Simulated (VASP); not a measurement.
A run of VASP 6.6.1:

Contents of INCAR:

```
PREC = Accurate
ENCUT = 520
EDIFF = 1E-6
ISMEAR = 0
SIGMA = 0.05
LREAL = F
LASPH = T
NELM = 100
ALGO = Normal
ISIF = 2
LWAVE = F
LCHARG = F
LDIPOL = T
IDIPOL = 3
DIPOL = 0.5 0.5 0.346
GGA = PS
NBANDS = 85
```

The input KPOINTS:

```
regular mesh
0
Gamma
  3 6 1
```

The input POSCAR:

```
Sn5H2
1.0
    9.2511606991      0.0000000000      0.0000000000
    0.0000000000      4.6255803495      0.0000000000
    0.0000000000      0.0000000000     20.4076949379
Sn H
10 4
Direct
    0.5000000000      0.0000000000      0.2457963278
    0.0000000000      0.0000000000      0.2457963278
    0.7500000000      0.0000000000      0.3259322579
    0.2500000000      0.0000000000      0.3259322579
    0.7557398979      0.5000000000      0.4100439208
    0.2452973883      0.5000000000      0.4037630079
    0.0094414735      0.5000000000      0.4983825940
    0.4925954491      0.5000000000      0.4830026301
    0.1552608852      0.0000000000      0.5515376036
    0.4667285522      0.0000000000      0.5637388836
    0.5092148627      0.3035343313      0.1962100729
    0.5092148627     -0.3035343313      0.1962100729
   -0.0092148627     -0.3035343313      0.1962100729
   -0.0092148627      0.3035343313      0.1962100729
```

Potentials or basis: VASP PAW PBE potentials, release 64 (Sn_d, H).

The run is started by

```console
$ cat potpaw_PBE.64/Sn_d/POTCAR potpaw_PBE.64/H/POTCAR > POTCAR
$ mpirun -np 1 vasp_std > vasp.out
```

Hardware: 1 thread of Intel(R) Xeon(R) 6975P-C (Granite Rapids), with other jobs on the host.

Estimate the wall time of this run.

Wall time 17 min on 1 thread of Intel(R) Xeon(R) 6975P-C (Granite Rapids) (shared host), peak memory 0.97 GiB. Counts: scf iterations 24, k points 8.
